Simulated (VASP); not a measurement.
Crystal: NaBeH2.

```
CELL_PARAMETERS angstrom
-1.84245 1.96692 2.56798
1.84245 -1.96692 2.56798
1.84245 1.96692 -2.56798
ATOMIC_POSITIONS crystal
Na 0.00000 0.00000 0.00000
Be 0.00000 0.50000 0.50000
H 0.36781 0.36781 0.00000
H 0.63219 0.63219 0.00000
```

The cell was generated, and may not be a known phase.

```yaml
Program: VASP 6.6.1
Task: relaxation of cell and atoms
Functional: PBE
Potentials_or_basis: VASP PAW PBE potentials, release 64 (Na_pv, Be, H)
Cutoff: 600 eV
k_mesh: 6 × 6 × 6
Occupations: gaussian, width 0.1 eV
Spin: no spin polarisation
```

At the start: pressure 21.0 GPa; volume 9.31 Å³/atom.

Question: How do energy, volume and symmetry change on relaxing?

Answer: Over 25 steps the energy falls by 1433.4 meV/atom and the volume is 10.94 Å³/atom (+17.5 %); space group Immm (No. 71, to 0.1 Å) before and after.

The path:
| step | energy change (eV) | largest force (eV/Å) | pressure (GPa) | volume (Å³) |
| --- | --- | --- | --- | --- |
| 1 | 0.0000 | 0.8390 | 20.97 | 37.23 |
| 2 | -2.5083 | 0.4373 | 6.03 | 43.53 |
| 3 | -3.5633 | 0.2088 | -0.21 | 49.06 |
| 4 | -3.8773 | 0.9274 | -2.99 | 58.28 |
| 5 | -3.9719 | 0.4686 | -2.21 | 54.95 |
| 6 | -3.9682 | 0.4465 | -2.16 | 54.65 |
| 7 | -4.0864 | 0.7928 | -1.46 | 52.81 |
| 8 | -4.6538 | 1.8669 | 0.84 | 47.13 |
| 9 | -4.9964 | 1.3133 | 18.23 | 35.17 |
| 10 | -5.2996 | 1.7017 | 4.55 | 41.62 |
| 11 | -5.3950 | 1.5372 | 9.72 | 38.42 |
| 12 | -5.4254 | 1.3420 | 9.80 | 38.22 |
| 13 | -5.4465 | 0.8445 | 10.23 | 37.70 |
| 14 | -5.4491 | 0.9471 | 10.17 | 37.81 |
| 15 | -5.4893 | 0.8470 | 9.29 | 38.14 |
| 16 | -5.5880 | 0.5670 | 6.84 | 39.13 |
| 17 | -5.6979 | 0.0839 | 2.78 | 41.15 |
| 18 | -5.6396 | 0.6355 | -2.90 | 45.32 |
| 19 | -5.7147 | 0.2066 | 0.50 | 42.57 |
| 20 | -5.7149 | 0.1790 | 0.72 | 42.42 |
| 21 | -5.7182 | 0.1678 | 0.62 | 42.55 |
| 22 | -5.7258 | 0.1370 | 0.31 | 42.94 |
| 23 | -5.7323 | 0.0876 | -0.20 | 43.73 |
| 24 | -5.7323 | 0.0835 | -0.23 | 43.81 |
| 25 | -5.7334 | 0.0397 | -0.16 | 43.75 |

Final structure:
```xyz
4
Lattice="-2.9029 1.1504 3.2756 2.9029 -1.1504 3.2756 2.9029 1.1504 -3.2756" Properties=species:S:1:pos:R:3 pbc="T T T"
Na    0.0000    0.0000    0.0000
Be    2.9029    0.0000    0.0000
H     0.0000    0.0000    2.2084
H     0.0000    0.0000    4.3427
```

Caveat: the volume moved by over 15 % at a fixed basis, so the end points are rough; an odd number of electrons without spin polarisation forces a metal; a magnetic or distorted state may lie lower.

The PBE cell relaxation behind this (4 atoms in its input) took 2.1 min of wall time on one MPI rank of Intel Xeon 6975P-C (Granite Rapids). Command: `mpirun -np 1 vasp_std > vasp.out`. The host was shared with other jobs.
